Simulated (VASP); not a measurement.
MgSc2Ru2, 10 atoms in the cell. The structure is tetragonal, space group P4/mbm (No. 127). The conventional cell has a = 6.974 Å, b = 6.974 Å, c = 3.816 Å, α = 90.00°, β = 90.00°, γ = 90.00°. Sc (site symmetry m2m) has 6 Ru at 2.76 to 2.84 Å and 4 Mg at 3.21 Å and 7 Sc at 3.42 to 3.82 Å within 3.9 Å. Ru (site symmetry m2m) has 1 Ru at 2.47 Å and 2 Mg at 2.76 Å and 6 Sc at 2.76 to 2.84 Å within 3.3 Å. Mg (site symmetry 4/m) has 4 Ru at 2.76 Å and 8 Sc at 3.21 Å within 3.6 Å. 

```yaml
Program: VASP 6.6.1
Task: single point
Functional: PBE
Potentials_or_basis: VASP PAW PBE potentials, release 64 (Sc_sv, Ru_pv, Mg)
Cutoff: 520 eV
k_mesh: 5 × 5 × 9
Occupations: fermi-dirac, width 0.1 eV
Spin: no spin polarisation
Dipole_correction: no
Further_INCAR_settings: ALGO = Normal; EDIFF = 1e-06; NBANDS = 63
```

Potentials or basis: VASP PAW PBE potentials, release 64 (Sc_sv, Ru_pv, Mg).

The run is started by

```console
$ cat potpaw_PBE.64/Sc_sv/POTCAR potpaw_PBE.64/Ru_pv/POTCAR potpaw_PBE.64/Mg/POTCAR > POTCAR
$ mpirun -np 1 vasp_std > vasp.out
```

Hardware: 1 thread of Intel(R) Xeon(R) Processor (Emerald Rapids) (shared host).

**Question.** How long does it take, and how much memory?

**Answer.** It took 6.7 min on 1 thread of Intel(R) Xeon(R) Processor (Emerald Rapids) (shared host), peak memory 0.45 GiB. Counts: scf iterations 15, k points 30.
